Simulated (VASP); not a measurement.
# ZnBr2 (C2/m) in VASP: single point with LDA

Aim: the single point of ZnBr2 with LDA.

Program: VASP 6.6.1. These are calculated values, not measurements. Logs are shortened: lines on timing, memory, paths and dates and some standing lists are left out, and cuts for length are marked.

## 1. The cell of the first run

Symmetry: C2/m, No. 12, monoclinic system. Conventional cell: a = 6.321 Å, b = 4.281 Å, c = 7.066 Å, α = 90.00°, β = 100.11°, γ = 90.00°. Within 3.2 Å of Zn (site symmetry 2/m) lie 6 Br at 2.42 to 2.86 Å. Within 3.2 Å of Br (site symmetry m) lie 3 Zn at 2.42 to 2.86 Å.

## 2. Single point, LDA

Input file INCAR:

```
SYSTEM = ZnBr2
PREC     = Accurate       ! precision mode
ENCUT    = 500            ! plane-wave cutoff, eV
EDIFF    = 1E-6           ! SCF threshold, eV
ISMEAR   = 0              ! smearing method
SIGMA    = 0.01           ! smearing width, eV
LREAL    = .FALSE.        ! projectors in reciprocal space
LASPH    = .TRUE.         ! aspherical terms in the spheres
NELM     = 120            ! most SCF steps
ALGO     = Normal         ! electronic algorithm
ISIF     = 2              ! what is computed and relaxed
LWAVE    = .FALSE.        ! write WAVECAR
LCHARG   = .FALSE.        ! write CHGCAR
NBANDS   = 20             ! bands
GGA_COMPAT= .FALSE.
```

Input file KPOINTS:

```
regular mesh
0
G
  4 4 2
  0 0 0
```

Input file POSCAR:

```
ZnBr2
1.0
    3.1604700000     -2.1405300000      0.0000000000
    3.1604700000      2.1405300000      0.0000000000
   -1.2406700000      0.0000000000      6.9558400000
Zn Br
1 2
Direct
    0.0000000000      0.0000000000      0.0000000000
    0.2666100000      0.2666100000      0.7916000000
    0.7333900000      0.7333900000      0.2084000000
```

Potentials or basis: VASP PAW LDA potentials, release 64 (Zn, Br).

Started as:

```bash
> cat potpaw_LDA.64/Zn/POTCAR potpaw_LDA.64/Br/POTCAR > POTCAR
> mpirun -np 1 vasp_std > vasp.out
```

OUTCAR:

```text
SYSTEM = ZnBr2
   PREC = Accurate
   ENCUT = 500
   EDIFF = 1E-6
   ISMEAR = 0
   LREAL = .FALSE.
   LASPH = .TRUE.
   NELM = 120
   ISIF = 2

 ion  position               nearest neighbor table
   1  0.000  0.000  0.000-   2 2.42   3 2.42   3 2.86   3 2.86   2 2.86   2 2.86
   2  0.267  0.267  0.792-   1 2.42   1 2.86   1 2.86
   3  0.733  0.733  0.208-   1 2.42   1 2.86   1 2.86

  LATTYP: Found a base centered monoclinic cell.
 ALAT       =     6.3209400000
 B/A-ratio  =     0.6772821764
 C/A-ratio  =     1.1178114365
 COS(beta)  =    -0.1755925413

  Lattice vectors:

 A1 = (   3.1604700000,  -2.1405300000,   0.0000000000)
 A2 = (   3.1604700000,   2.1405300000,   0.0000000000)
 A3 = (  -1.2406700000,   0.0000000000,   6.9558400000)

Analysis of symmetry for initial positions (statically):
=====================================================================
 Subroutine PRICEL returns:
 Original cell was already a primitive cell.

 Routine SETGRP: Setting up the symmetry group for a
 base centered monoclinic supercell.

 Subroutine GETGRP returns: Found  4 space group operations
 (whereof  4 operations were pure point group operations)
 out of a pool of  4 trial point group operations.

The static configuration has the point symmetry C_2h.

Analysis of symmetry for dynamics (positions and initial velocities):
=====================================================================
 Subroutine PRICEL returns:
 Original cell was already a primitive cell.

 Routine SETGRP: Setting up the symmetry group for a
 base centered monoclinic supercell.

 Subroutine GETGRP returns: Found  4 space group operations
 (whereof  4 operations were pure point group operations)
 out of a pool of  4 trial point group operations.

The dynamic configuration has the point symmetry C_2h.

 Subroutine INISYM returns: Found  4 space group operations
 (whereof  4 operations are pure point group operations),
 and found     1 'primitive' translations

----------------------------------------------------------------------------------------

                                     Primitive cell

  volume of cell :      94.1136

  direct lattice vectors                    reciprocal lattice vectors
     3.160470000 -2.140530000  0.000000000     0.158204318 -0.233587009  0.028217922
     3.160470000  2.140530000  0.000000000     0.158204318  0.233587009  0.028217922
    -1.240670000  0.000000000  6.955840000     0.000000000  0.000000000  0.143764089

  length of vectors
     3.817124481  3.817124481  7.065619021     0.283527332  0.283527332  0.143764089

  position of ions in fractional coordinates (direct lattice)
     0.000000000  0.000000000  0.000000000
     0.266610000  0.266610000  0.791600000
     0.733390000  0.733390000  0.208400000

  ion indices of the primitive-cell ions
   primitive index   ion index
                 1           1
                 2           2
                 3           3

----------------------------------------------------------------------------------------

 KPOINTS: regular mesh

Automatic generation of k-mesh.
 Grid dimensions read from file:
 generate k-points for:    4    4    2

 Generating k-lattice:

  Cartesian coordinates                     Fractional coordinates (reciprocal lattice)
     0.039551079 -0.058396752  0.007054481     0.250000000  0.000000000  0.000000000
     0.039551079  0.058396752  0.007054481     0.000000000  0.250000000  0.000000000
     0.000000000  0.000000000  0.071882044     0.000000000  0.000000000  0.500000000

  Length of vectors
     0.070881833  0.070881833  0.071882044

  Shift w.r.t. Gamma in fractional coordinates (k-lattice)
     0.000000000  0.000000000  0.000000000

 Subroutine IBZKPT returns following result:
 ===========================================

 Found     14 irreducible k-points:

 Following reciprocal coordinates:
            Coordinates               Weight
  0.000000  0.000000  0.000000      1.000000
  0.250000 -0.000000  0.000000      4.000000
  0.500000 -0.000000  0.000000      2.000000
  0.250000  0.250000  0.000000      2.000000
  0.500000  0.250000  0.000000      4.000000
 -0.250000  0.250000  0.000000      2.000000
  0.500000  0.500000  0.000000      1.000000
  0.000000  0.000000  0.500000      1.000000
  0.250000 -0.000000  0.500000      4.000000
  0.500000 -0.000000  0.500000      2.000000
  0.250000  0.250000  0.500000      2.000000
  0.500000  0.250000  0.500000      4.000000
 -0.250000  0.250000  0.500000      2.000000
  0.500000  0.500000  0.500000      1.000000
   k-points           NKPTS =     14   k-points in BZ     NKDIM =     14   number of bands    NBANDS=     20
   number of dos      NEDOS =    301   number of ions     NIONS =      3
   total plane-waves  NPLWV =  42336
   dimension x,y,z NGX =    28 NGY =   28 NGZ =   54
   dimension x,y,z NGXF=    56 NGYF=   56 NGZF=  108
   ions per type =               1   2
   NGX,Y,Z   is equivalent  to a cutoff of  12.19, 12.19, 12.71 a.u.
   NGXF,Y,Z  is equivalent  to a cutoff of  24.39, 24.39, 25.41 a.u.
 SYSTEM =  ZnBr2
   PREC   = accura    normal or accurate (medium, high low for compatibility)
   ISTART =      0    job   : 0-new  1-cont  2-samecut
   ICHARG =      2    charge: 1-file 2-atom 10-const
   ISPIN  =      1    spin polarized calculation?
   LNONCOLLINEAR =      F non collinear calculations
   LSORBIT =      F    spin-orbit coupling
   LASPH  =      T    aspherical Exc in radial PAW
   ENCUT  =  500.0 eV  36.75 Ry    6.06 a.u.   6.96  6.96 12.88*2*pi/ulx,y,z
   NELM   =    120;   NELMIN=  2; NELMDL= -5     # of ELM steps
   EDIFF  = 0.1E-05   stopping-criterion for ELM
   LREAL  =      F    real-space projection
   EDIFFG = 0.1E-04   stopping-criterion for IOM
   NSW    =      0    number of steps for IOM
   IBRION =     -1    ionic relax: 0-MD 1-quasi-New 2-CG
   NFREE  =      0    steps in history (QN), initial steepest desc. (CG)
   ISIF   =      2    stress and relaxation
   ISYM   =      2    0-nonsym 1-usesym 2-fastsym
   POTIM  = 0.5000    time-step for ionic-motion
   TEBEG  =    0.0;   TEEND  =   0.0 temperature during run
   PSTRESS=    0.0 pullay stress
   NELECT =      26.0000    total number of electrons
   NUPDOWN=      -1.0000    fix difference up-down
   EMIN   =  10.00;   EMAX   =-10.00  energy-range for DOS
   EFERMI =   0.00;   METHOD = LEGACY
   ISMEAR =     0;   SIGMA  =   0.01  broadening in eV -4-tet -1-fermi 0-gaus
   EFERMI_NEDOS =   21; number of points for ismear=-14 and -15
   IALGO  =     38    algorithm
   IMIX   =      4    mixing-type and parameters
     AMIX     =   0.40;   BMIX     =  1.00
     AMIX_MAG =   1.60;   BMIX_MAG =  1.00
  volume/ion in A,a.u.               =      31.37       211.70
  Fermi-wavevector in a.u.,A,eV,Ry     =   1.066224  2.014871 15.467558  1.136833
  Thomas-Fermi vector in A             =   2.201801
   LORBIT       =      0    0 simple, 1 ext, 2 COOP (PROOUT), +10 PAW based schemes
   GGA     = CA    functional components
   LHFCALC =     F    Hartree Fock is set to
   AEXX    =    0.0000 exact exchange contribution
   IVDW    =     0    specifies the selected vdW correction
   LEPSILON=     F    determine dielectric tensor
   LRPA    =     F    only Hartree local field effects (RPA)
 non-spin polarized calculation
 Gauss-broadening in eV      SIGMA  =   0.01
  energy-cutoff  :      500.00
  volume of cell :       94.11
 maximum number of plane-waves:      2412
   NGX = 13   NGY = 13   NGZ = 25

 number of electron      26.0000002 magnetization

 Free energy of the ion-electron system (eV)
  ---------------------------------------------------
  ext. energy  EPLUGINS =         0.00000000
  ---------------------------------------------------
  free energy    TOTEN  =        -8.21487410 eV

  energy without entropy =       -8.21487410  energy(sigma->0) =       -8.21487410

 E-fermi :  -1.1627     XC(G=0):  -8.2662

 val. band max:       -1.2860523071   @ k =   0.5000  -0.0000   0.5000
 cond. band min:       1.6048940565   @ k =   0.0000   0.0000   0.0000
 fundamental gap:      2.8909463636
 Fermi energy:        -1.1626841923

 k-point     1 :       0.0000    0.0000    0.0000
  band No.  band energies     occupation
      1     -15.1999      2.00000
      2     -14.5656      2.00000
      3      -7.0226      2.00000
      4      -6.9111      2.00000
      5      -6.8554      2.00000
      6      -6.6986      2.00000
[... 12 lines left out ...]
     19       8.8739      0.00000
     20       9.7051      0.00000

 k-point     2 :       0.2500   -0.0000    0.0000
  band No.  band energies     occupation
      1     -14.9727      2.00000
      2     -14.5164      2.00000
      3      -6.9916      2.00000
      4      -6.8737      2.00000
      5      -6.7695      2.00000
      6      -6.7232      2.00000
[... 12 lines left out ...]
     19       8.2379      0.00000
     20       8.6295      0.00000

 k-point     3 :       0.5000   -0.0000    0.0000
  band No.  band energies     occupation
      1     -14.6034      2.00000
      2     -14.5891      2.00000
      3      -6.9847      2.00000
      4      -6.8720      2.00000
      5      -6.7468      2.00000
      6      -6.6666      2.00000
[... 12 lines left out ...]
     19       8.1374      0.00000
     20       8.7874      0.00000

 k-point     4 :       0.2500    0.2500    0.0000
  band No.  band energies     occupation
      1     -14.8914      2.00000
      2     -14.4630      2.00000
      3      -6.9503      2.00000
      4      -6.8212      2.00000
      5      -6.7627      2.00000
      6      -6.7397      2.00000
[... 12 lines left out ...]
     19       8.6147      0.00000
     20       9.5657      0.00000

 k-point     5 :       0.5000    0.2500    0.0000
  band No.  band energies     occupation
      1     -14.5947      2.00000
      2     -14.4531      2.00000
      3      -6.9409      2.00000
      4      -6.7931      2.00000
      5      -6.7591      2.00000
      6      -6.7080      2.00000
[... 12 lines left out ...]
     19       8.3811      0.00000
     20       9.1973      0.00000

 k-point     6 :      -0.2500    0.2500    0.0000
  band No.  band energies     occupation
      1     -14.7056      2.00000
      2     -14.4879      2.00000
      3      -6.9532      2.00000
      4      -6.7906      2.00000
      5      -6.7590      2.00000
      6      -6.7188      2.00000
[... 12 lines left out ...]
     19       8.3654      0.00000
     20       8.6840      0.00000

 k-point     7 :       0.5000    0.5000    0.0000
  band No.  band energies     occupation
      1     -14.5339      2.00000
      2     -14.3628      2.00000
      3      -6.9476      2.00000
      4      -6.8323      2.00000
      5      -6.7751      2.00000
      6      -6.6789      2.00000
[... 12 lines left out ...]
     19       8.7239      0.00000
     20      10.7569      0.00000

 k-point     8 :       0.0000    0.0000    0.5000
  band No.  band energies     occupation
      1     -15.1761      2.00000
      2     -14.5970      2.00000
      3      -7.0150      2.00000
      4      -6.9107      2.00000
      5      -6.8461      2.00000
      6      -6.6987      2.00000
[... 12 lines left out ...]
     19       8.8565      0.00000
     20       8.9358      0.00000

 k-point     9 :       0.2500   -0.0000    0.5000
  band No.  band energies     occupation
      1     -14.9546      2.00000
      2     -14.5380      2.00000
      3      -6.9882      2.00000
      4      -6.8735      2.00000
      5      -6.7679      2.00000
      6      -6.7234      2.00000
[... 12 lines left out ...]
     19       8.2618      0.00000
     20       8.5183      0.00000

 k-point    10 :       0.5000   -0.0000    0.5000
  band No.  band energies     occupation
      1     -14.6079      2.00000
      2     -14.5835      2.00000
      3      -6.9886      2.00000
      4      -6.8735      2.00000
      5      -6.7416      2.00000
      6      -6.6666      2.00000
[... 12 lines left out ...]
     19       8.4519      0.00000
     20       9.2489      0.00000

 k-point    11 :       0.2500    0.2500    0.5000
  band No.  band energies     occupation
      1     -14.8733      2.00000
      2     -14.4844      2.00000
      3      -6.9548      2.00000
      4      -6.8210      2.00000
      5      -6.7598      2.00000
      6      -6.7389      2.00000
[... 12 lines left out ...]
     19       8.0163      0.00000
     20       9.0149      0.00000

 k-point    12 :       0.5000    0.2500    0.5000
  band No.  band energies     occupation
      1     -14.5864      2.00000
      2     -14.4614      2.00000
      3      -6.9452      2.00000
      4      -6.7932      2.00000
      5      -6.7582      2.00000
      6      -6.7080      2.00000
[... 12 lines left out ...]
     19       8.2168      0.00000
     20       8.5220      0.00000

 k-point    13 :      -0.2500    0.2500    0.5000
  band No.  band energies     occupation
      1     -14.6975      2.00000
      2     -14.4960      2.00000
      3      -6.9490      2.00000
      4      -6.7930      2.00000
      5      -6.7569      2.00000
      6      -6.7204      2.00000
[... 12 lines left out ...]
     19       8.1702      0.00000
     20       9.4933      0.00000

 k-point    14 :       0.5000    0.5000    0.5000
  band No.  band energies     occupation
      1     -14.5210      2.00000
      2     -14.3765      2.00000
      3      -6.9493      2.00000
      4      -6.8332      2.00000
      5      -6.7815      2.00000
      6      -6.6781      2.00000
[... 12 lines left out ...]
     19       8.6870      0.00000
     20       9.1401      0.00000

------------------------ aborting loop because EDIFF is reached ----------------------------------------

  FORCE on cell =-STRESS in cart. coord.  units (eV):
  Direction    XX          YY          ZZ          XY          YZ          ZX
  --------------------------------------------------------------------------------------
  -------------------------------------------------------------------------------------
  Total       -2.1042877     -2.5841592     -1.4392932      0.0000000      0.0000000      0.3183876
  in kB      -35.8230977    -43.9923617    -24.5023238      0.0000000      0.0000000      5.4201860
  external PRESSURE =     -34.7725944 kB  Pullay stress =       0.0000000 kB

 VOLUME and BASIS-vectors are now :
 -----------------------------------------------------------------------------
  energy-cutoff  :      500.00
  volume of cell :       94.11
      direct lattice vectors                 reciprocal lattice vectors
     3.160470000 -2.140530000  0.000000000     0.158204318 -0.233587009  0.028217922
     3.160470000  2.140530000  0.000000000     0.158204318  0.233587009  0.028217922
    -1.240670000  0.000000000  6.955840000     0.000000000  0.000000000  0.143764089

 POSITION                                       TOTAL-FORCE (eV/Angst)
 -----------------------------------------------------------------------------------
      0.00000      0.00000      0.00000         0.000000      0.000000      0.000000
      0.70311      0.00000      5.50624        -0.112102      0.000000      0.379365
      4.37716      0.00000      1.44960         0.112102      0.000000     -0.379365
 -----------------------------------------------------------------------------------
    total drift:                               -0.000000     -0.000000     -0.000000

  FREE ENERGIE OF THE ION-ELECTRON SYSTEM (eV)
  ---------------------------------------------------
  free  energy   TOTEN  =        -8.2148741014 eV

  energy  without entropy=       -8.2148741014  energy(sigma->0) =       -8.21487410
```

It took 16 s on 1 thread of Intel Xeon Platinum 8488C (Sapphire Rapids), shared host; peak memory 0.17 GiB.

Results:

```yaml
Free_energy: -8.2149 eV
Pressure: -3.5 GPa
Largest_force: 0.396 eV/Å
Band_gap_on_the_k_mesh: 2.89 eV (least direct gap 2.96 eV)
```

Forces on the atoms (eV/Å):
```
Zn   0.000  0.000  0.000
Br  -0.112  0.000  0.379
Br   0.112  0.000 -0.379
```

Stress tensor (GPa, compression positive):
```
-3.58  0.00  0.54
 0.00 -4.40  0.00
 0.54  0.00 -2.45
```

Caveat: the k points lie up to 0.45 Å⁻¹ apart. A k mesh can miss the band edges.
